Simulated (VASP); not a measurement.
Sr2PbSe3, 6 atoms in the cell. Symmetry: Immm, No. 71, orthorhombic system. Conventional cell: a = 4.394 Å, b = 6.205 Å, c = 13.207 Å, α = 90.00°, β = 90.00°, γ = 90.00°. Sr (site symmetry mm2) has 6 Se at 3.10 to 3.12 Å within 4.1 Å. Pb (site symmetry mmm) has 6 Se at 3.10 to 3.11 Å within 4.1 Å. Se (site symmetry mm2) has 4 Sr at 3.10 to 3.12 Å and 2 Pb at 3.11 Å within 4.1 Å. Se (site symmetry mmm) has 4 Sr at 3.10 Å and 2 Pb at 3.10 Å within 4.1 Å. 

| Property | Result |
| --- | --- |
| Program | VASP 6.6.1 |
| Task | single point |
| Functional | r2SCAN |
| Dispersion | rVV10 |
| Potentials or basis | VASP PAW PBE potentials, release 64 (Sr_sv, Pb_d, Se) |
| Cutoff | 520 eV |
| k mesh | 6 × 6 × 6 |
| Occupations | fermi-dirac, width 0.03 eV |
| Spin | no spin polarisation |
| Dipole correction | no |
| Further INCAR settings | ALGO = Normal; EDIFF = 1e-06; NBANDS = 35 |

Potentials or basis: VASP PAW PBE potentials, release 64 (Sr_sv, Pb_d, Se).

The run is started by

```bash
$ cat potpaw_PBE.64/Sr_sv/POTCAR potpaw_PBE.64/Pb_d/POTCAR potpaw_PBE.64/Se/POTCAR > POTCAR
$ cp INCAR.step1 INCAR
$ mpirun -np 1 vasp_std > vasp.out
$ cp INCAR.step2 INCAR
$ mpirun -np 1 vasp_std > vasp.out
```

Hardware: 1 thread of Intel(R) Xeon(R) 6975P-C (Granite Rapids) (shared host).

Q: How long does it take, and how much memory?

A: Run time: 23 min on 1 thread of Intel(R) Xeon(R) 6975P-C (Granite Rapids), on a shared host, peak memory 1.4 GiB. Counts: k points 46.
